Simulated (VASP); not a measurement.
# YPd3 (P1) in VASP: notebook

YPd3 is run at these levels: LDA; tasks: single point.

All numbers are computed with VASP 6.6.1; they aren't measurements. Logs are shortened: lines on timing, memory, paths and dates and some standing lists are left out, and cuts for length are marked.

**1. The cell of the first run**

The typed cell holds 4 atoms: a = 4.061 Å, b = 4.061 Å, c = 4.061 Å, α = 90.00°, β = 90.00°, γ = 90.00°.

**2. Single point, LDA**

INCAR

```
PREC = Accurate ; ENCUT = 520
EDIFF = 1E-7 ; ISMEAR = -1
SIGMA = 0.02 ; LREAL = False
LASPH = True ; NELM = 100
ALGO = Normal ; ISIF = 2
LWAVE = False ; LCHARG = False
NBANDS = 28
```

KPOINTS

```
Automatic mesh
0
Gamma
  4 4 4
```

POSCAR

```
YPd3
1.0
    4.0612086685      0.0000000000      0.0000000000
    0.0000000000      4.0612086685      0.0000000000
    0.0000000000      0.0000000000      4.0612086685
Y Pd
1 3
Direct
    0.9930500000      0.9899600000      0.9744700000
    0.9975000000      0.4609800000      0.4918200000
    0.5183600000      0.9635500000      0.5227500000
    0.4963100000      0.5300600000      0.0007300000
```

Potentials or basis: VASP PAW LDA potentials, release 64 (Y_sv, Pd).

Launch:

```bash
$ cat potpaw_LDA.64/Y_sv/POTCAR potpaw_LDA.64/Pd/POTCAR > POTCAR
$ mpirun -np 1 vasp_std > vasp.out
```

OUTCAR:

```text
PREC = Accurate
   ENCUT = 520
   EDIFF = 1E-7
   ISMEAR = -1
   LREAL = False
   LASPH = True
   NELM = 100
   ISIF = 2

 ion  position               nearest neighbor table
   1  0.993  0.990  0.974-   3 2.66   2 2.74   4 2.75   4 2.77   3 2.82   2 2.84   2 2.91   3 2.95
                             4 2.98   4 3.00   2 3.00   3 3.09
   2  0.998  0.461  0.492-   1 2.74   3 2.81   3 2.82   1 2.84   4 2.86   4 2.86   4 2.91   1 2.91
                             4 2.91   3 2.93   3 2.94   1 3.00
   3  0.518  0.964  0.523-   4 2.62   1 2.66   4 2.76   2 2.81   1 2.82   2 2.82   2 2.93   2 2.94
                             1 2.95   4 3.01   1 3.09   4 3.13
   4  0.496  0.530  0.001-   3 2.62   1 2.75   3 2.76   1 2.77   2 2.86   2 2.86   2 2.91   2 2.91
                             1 2.98   1 3.00   3 3.01   3 3.13

  LATTYP: Found a simple cubic cell.
 ALAT       =     4.0612086685

  Lattice vectors:

 A1 = (   4.0612086685,   0.0000000000,   0.0000000000)
 A2 = (   0.0000000000,   4.0612086685,   0.0000000000)
 A3 = (   0.0000000000,   0.0000000000,   4.0612086685)

Analysis of symmetry for initial positions (statically):
=====================================================================
 Subroutine PRICEL returns:
 Original cell was already a primitive cell.

 Routine SETGRP: Setting up the symmetry group for a
 simple cubic supercell.

 Subroutine GETGRP returns: Found  1 space group operations
 (whereof  1 operations were pure point group operations)
 out of a pool of 48 trial point group operations.

The static configuration has the point symmetry C_1 .

Analysis of symmetry for dynamics (positions and initial velocities):
=====================================================================
 Subroutine PRICEL returns:
 Original cell was already a primitive cell.

 Routine SETGRP: Setting up the symmetry group for a
 simple cubic supercell.

 Subroutine GETGRP returns: Found  1 space group operations
 (whereof  1 operations were pure point group operations)
 out of a pool of 48 trial point group operations.

The dynamic configuration has the point symmetry C_1 .

 Subroutine INISYM returns: Found  1 space group operations
 (whereof  1 operations are pure point group operations),
 and found     1 'primitive' translations

----------------------------------------------------------------------------------------

                                     Primitive cell

  volume of cell :      66.9832

  direct lattice vectors                    reciprocal lattice vectors
     4.061208668  0.000000000  0.000000000     0.246232115  0.000000000  0.000000000
     0.000000000  4.061208668  0.000000000     0.000000000  0.246232115  0.000000000
     0.000000000  0.000000000  4.061208668     0.000000000  0.000000000  0.246232115

  length of vectors
     4.061208668  4.061208668  4.061208668     0.246232115  0.246232115  0.246232115

  position of ions in fractional coordinates (direct lattice)
     0.993050000  0.989960000  0.974470000
     0.997500000  0.460980000  0.491820000
     0.518360000  0.963550000  0.522750000
     0.496310000  0.530060000  0.000730000

  ion indices of the primitive-cell ions
   primitive index   ion index
                 1           1
                 2           2
                 3           3
                 4           4

----------------------------------------------------------------------------------------

 KPOINTS: Automatic mesh

Automatic generation of k-mesh.
 Grid dimensions read from file:
 generate k-points for:    4    4    4

 Generating k-lattice:

  Cartesian coordinates                     Fractional coordinates (reciprocal lattice)
     0.061558029  0.000000000  0.000000000     0.250000000  0.000000000  0.000000000
     0.000000000  0.061558029  0.000000000     0.000000000  0.250000000  0.000000000
     0.000000000  0.000000000  0.061558029     0.000000000  0.000000000  0.250000000

  Length of vectors
     0.061558029  0.061558029  0.061558029

  Shift w.r.t. Gamma in fractional coordinates (k-lattice)
     0.000000000  0.000000000  0.000000000

 Subroutine IBZKPT returns following result:
 ===========================================

 Found     36 irreducible k-points:

 Following reciprocal coordinates:
            Coordinates               Weight
  0.000000  0.000000  0.000000      1.000000
  0.250000  0.000000  0.000000      2.000000
  0.000000  0.250000  0.000000      2.000000
  0.000000  0.000000  0.250000      2.000000
  0.500000  0.000000  0.000000      1.000000
  0.000000  0.500000  0.000000      1.000000
[... 16 lines left out ...]
  0.250000  0.250000  0.250000      2.000000
 -0.250000  0.250000  0.250000      2.000000
 [... further k-points ...]
   k-points           NKPTS =     36   k-points in BZ     NKDIM =     36   number of bands    NBANDS=     28
   number of dos      NEDOS =    301   number of ions     NIONS =      4
   total plane-waves  NPLWV =  27000
   dimension x,y,z NGX =    30 NGY =   30 NGZ =   30
   dimension x,y,z NGXF=    60 NGYF=   60 NGZF=   60
   ions per type =               1   3
   NGX,Y,Z   is equivalent  to a cutoff of  12.28, 12.28, 12.28 a.u.
   NGXF,Y,Z  is equivalent  to a cutoff of  24.56, 24.56, 24.56 a.u.
 SYSTEM =  unknown system
   PREC   = accura    normal or accurate (medium, high low for compatibility)
   ISTART =      0    job   : 0-new  1-cont  2-samecut
   ICHARG =      2    charge: 1-file 2-atom 10-const
   ISPIN  =      1    spin polarized calculation?
   LNONCOLLINEAR =      F non collinear calculations
   LSORBIT =      F    spin-orbit coupling
   LASPH  =      T    aspherical Exc in radial PAW
   ENCUT  =  520.0 eV  38.22 Ry    6.18 a.u.   7.55  7.55  7.55*2*pi/ulx,y,z
   NELM   =    100;   NELMIN=  2; NELMDL= -5     # of ELM steps
   EDIFF  = 0.1E-06   stopping-criterion for ELM
   LREAL  =      F    real-space projection
   EDIFFG = 0.1E-05   stopping-criterion for IOM
   NSW    =      0    number of steps for IOM
   IBRION =     -1    ionic relax: 0-MD 1-quasi-New 2-CG
   NFREE  =      0    steps in history (QN), initial steepest desc. (CG)
   ISIF   =      2    stress and relaxation
   ISYM   =      2    0-nonsym 1-usesym 2-fastsym
   POTIM  = 0.5000    time-step for ionic-motion
   TEBEG  =    0.0;   TEEND  =   0.0 temperature during run
   PSTRESS=    0.0 pullay stress
   NELECT =      41.0000    total number of electrons
   NUPDOWN=      -1.0000    fix difference up-down
   EMIN   =  10.00;   EMAX   =-10.00  energy-range for DOS
   EFERMI =   0.00;   METHOD = LEGACY
   ISMEAR =    -1;   SIGMA  =   0.02  broadening in eV -4-tet -1-fermi 0-gaus
   EFERMI_NEDOS =   21; number of points for ismear=-14 and -15
   IALGO  =     38    algorithm
   IMIX   =      4    mixing-type and parameters
     AMIX     =   0.40;   BMIX     =  1.00
     AMIX_MAG =   1.60;   BMIX_MAG =  1.00
  volume/ion in A,a.u.               =      16.75       113.01
  Fermi-wavevector in a.u.,A,eV,Ry     =   1.389998  2.626715 26.287737  1.932094
  Thomas-Fermi vector in A             =   2.513975
   LORBIT       =      0    0 simple, 1 ext, 2 COOP (PROOUT), +10 PAW based schemes
   GGA     = CA    functional components
   LHFCALC =     F    Hartree Fock is set to
   AEXX    =    0.0000 exact exchange contribution
   IVDW    =     0    specifies the selected vdW correction
   LEPSILON=     F    determine dielectric tensor
   LRPA    =     F    only Hartree local field effects (RPA)
 non-spin polarized calculation
  energy-cutoff  :      520.00
  volume of cell :       66.98
 maximum number of plane-waves:      1856
   NGX = 15   NGY = 15   NGZ = 15

 number of electron      41.0000000 magnetization

 Free energy of the ion-electron system (eV)
  ---------------------------------------------------
  ext. energy  EPLUGINS =         0.00000000
  ---------------------------------------------------
  free energy    TOTEN  =       -29.68432199 eV

  energy without entropy =      -29.68139754  energy(sigma->0) =      -29.68285977

 E-fermi :   8.2032     XC(G=0): -12.7031

 val. band max:        8.1912229564   @ k =   0.2500   0.5000   0.5000
 cond. band min:       8.2129812705   @ k =   0.5000   0.2500   0.5000
 fundamental gap:      0.0217583141
 Fermi energy:         8.2031535766

 k-point     1 :       0.0000    0.0000    0.0000
  band No.  band energies     occupation
      1     -33.5385      2.00000
      2     -13.7539      2.00000
      3     -13.7332      2.00000
      4     -13.7285      2.00000
      5       1.4364      2.00000
      6       2.9082      2.00000
[... 20 lines left out ...]
     27      13.7954      0.00000
     28      13.8181      0.00000

 k-point     2 :       0.2500    0.0000    0.0000
  band No.  band energies     occupation
      1     -33.5345      2.00000
      2     -13.8223      2.00000
      3     -13.7456      2.00000
      4     -13.7383      2.00000
      5       2.1780      2.00000
      6       3.2471      2.00000
[... 20 lines left out ...]
     27      14.7388      0.00000
     28      14.9081      0.00000

 k-point     3 :       0.0000    0.2500    0.0000
  band No.  band energies     occupation
      1     -33.5345      2.00000
      2     -13.8102      2.00000
      3     -13.7617      2.00000
      4     -13.7381      2.00000
      5       2.1806      2.00000
      6       3.3015      2.00000
[... 20 lines left out ...]
     27      14.8862      0.00000
     28      14.9185      0.00000

 k-point     4 :       0.0000    0.0000    0.2500
  band No.  band energies     occupation
      1     -33.5345      2.00000
      2     -13.8206      2.00000
      3     -13.7497      2.00000
      4     -13.7386      2.00000
      5       2.1828      2.00000
      6       3.2867      2.00000
[... 20 lines left out ...]
     27      14.7755      0.00000
     28      14.8153      0.00000

 k-point     5 :       0.5000    0.0000    0.0000
  band No.  band energies     occupation
      1     -33.5304      2.00000
      2     -13.8961      2.00000
      3     -13.7532      2.00000
      4     -13.7458      2.00000
      5       3.4278      2.00000
      6       3.7234      2.00000
[... 20 lines left out ...]
     27      15.7365      0.00000
     28      16.7574      0.00000

 k-point     6 :       0.0000    0.5000    0.0000
  band No.  band energies     occupation
      1     -33.5304      2.00000
      2     -13.8869      2.00000
      3     -13.7696      2.00000
      4     -13.7461      2.00000
      5       3.4691      2.00000
      6       3.7250      2.00000
[... 463 lines left out ...]
      5       4.0876      2.00000
      6       4.2924      2.00000
[... 20 lines left out ...]
     27      14.4990      0.00000
     28      14.8819      0.00000

 k-point    22 :       0.5000    0.0000    0.5000
  band No.  band energies     occupation
      1     -33.5257      2.00000
      2     -13.8710      2.00000
      3     -13.8483      2.00000
      4     -13.7589      2.00000
      5       4.1835      2.00000
      6       4.2816      2.00000
[... 20 lines left out ...]
     27      14.3463      0.00000
     28      14.8197      0.00000

 k-point    23 :       0.2500    0.2500    0.2500
  band No.  band energies     occupation
      1     -33.5289      2.00000
      2     -13.8398      2.00000
      3     -13.7914      2.00000
      4     -13.7844      2.00000
      5       3.0591      2.00000
      6       3.6842      2.00000
[... 20 lines left out ...]
     27      14.5225      0.00000
     28      14.6786      0.00000

 k-point    24 :      -0.2500    0.2500    0.2500
  band No.  band energies     occupation
      1     -33.5290      2.00000
      2     -13.8189      2.00000
      3     -13.8075      2.00000
      4     -13.7875      2.00000
      5       3.0682      2.00000
      6       3.6446      2.00000
[... 20 lines left out ...]
     27      14.5238      0.00000
     28      14.7322      0.00000

 [... further k-points ...]

------------------------ aborting loop because EDIFF is reached ----------------------------------------

  FORCE on cell =-STRESS in cart. coord.  units (eV):
  Direction    XX          YY          ZZ          XY          YZ          ZX
  --------------------------------------------------------------------------------------
  -------------------------------------------------------------------------------------
  Total       -1.0527257     -0.6421496     -0.2527767      0.1939260     -0.8419530      0.2534659
  in kB      -25.1802419    -15.3596335     -6.0461898      4.6385337    -20.1387511      6.0626747
  external PRESSURE =     -15.5286884 kB  Pullay stress =       0.0000000 kB

 VOLUME and BASIS-vectors are now :
 -----------------------------------------------------------------------------
  energy-cutoff  :      520.00
  volume of cell :       66.98
      direct lattice vectors                 reciprocal lattice vectors
     4.061208668  0.000000000  0.000000000     0.246232115  0.000000000  0.000000000
     0.000000000  4.061208668  0.000000000     0.000000000  0.246232115  0.000000000
     0.000000000  0.000000000  4.061208668     0.000000000  0.000000000  0.246232115

 POSITION                                       TOTAL-FORCE (eV/Angst)
 -----------------------------------------------------------------------------------
      4.03298      4.02043      3.95753         0.454933      0.189917      0.936747
      4.05106      1.87214      1.99738         0.206684      0.568534     -0.117328
      2.10517      3.91318      2.12300        -0.634635      0.713300     -1.150028
      2.01562      2.15268      0.00296        -0.026983     -1.471751      0.330609
 -----------------------------------------------------------------------------------
    total drift:                                0.000029      0.000155     -0.000151

  FREE ENERGIE OF THE ION-ELECTRON SYSTEM (eV)
  ---------------------------------------------------
  free  energy   TOTEN  =       -29.6843219903 eV

  energy  without entropy=      -29.6813975429  energy(sigma->0) =      -29.68285977
```

Run time: 82 s. Hardware: 1 thread of AMD EPYC 7R13, shared host; peak memory 0.17 GiB.

Results:

```yaml
Free_energy: -29.6843 eV
Pressure: -1.6 GPa
Largest_force: 1.509 eV/Å
```

Forces on the atoms (eV/Å):
```
Y    0.455  0.190  0.937
Pd   0.207  0.569 -0.117
Pd  -0.635  0.713 -1.150
Pd  -0.027 -1.472  0.331
```

Levels at points of the mesh, in eV from the Fermi level:
```csv
k point,band 17,band 18,band 19,band 20,band 21,band 22,band 23,band 24,band 25,band 26
"(0.00, 0.00, 0.00)",-0.98,-0.57,-0.45,-0.42,2.63,3.24,3.28,3.44,3.99,5.52
"(0.50, 0.00, 0.00)",-2.05,-1.99,-1.75,-1.21,-0.52,2.00,2.12,2.57,4.14,5.39
"(0.00, 0.50, 0.00)",-2.08,-2.00,-1.59,-1.18,-0.48,1.83,1.93,2.50,4.17,5.33
"(0.00, 0.00, 0.50)",-1.94,-1.83,-1.58,-1.25,-0.45,1.84,1.98,2.52,4.15,5.33
"(0.50, 0.50, 0.00)",-2.23,-2.13,-1.98,-1.51,-1.05,1.62,1.69,2.78,2.81,4.17
"(0.00, 0.50, 0.50)",-2.41,-2.13,-2.02,-1.59,-1.01,1.56,1.64,2.80,2.82,4.25
"(0.50, 0.00, 0.50)",-2.24,-2.20,-2.14,-1.54,-0.99,1.59,1.62,2.80,2.85,4.11
"(0.50, 0.50, 0.50)",-0.96,-0.82,-0.77,0.40,1.47,1.51,1.61,2.32,2.41,2.53
```

Caveat: the k points lie up to 0.39 Å⁻¹ apart; forces of over 1 eV/Å act on the atoms, so gaps and moduli don't describe the material at rest.

[end of part 1 of 2]
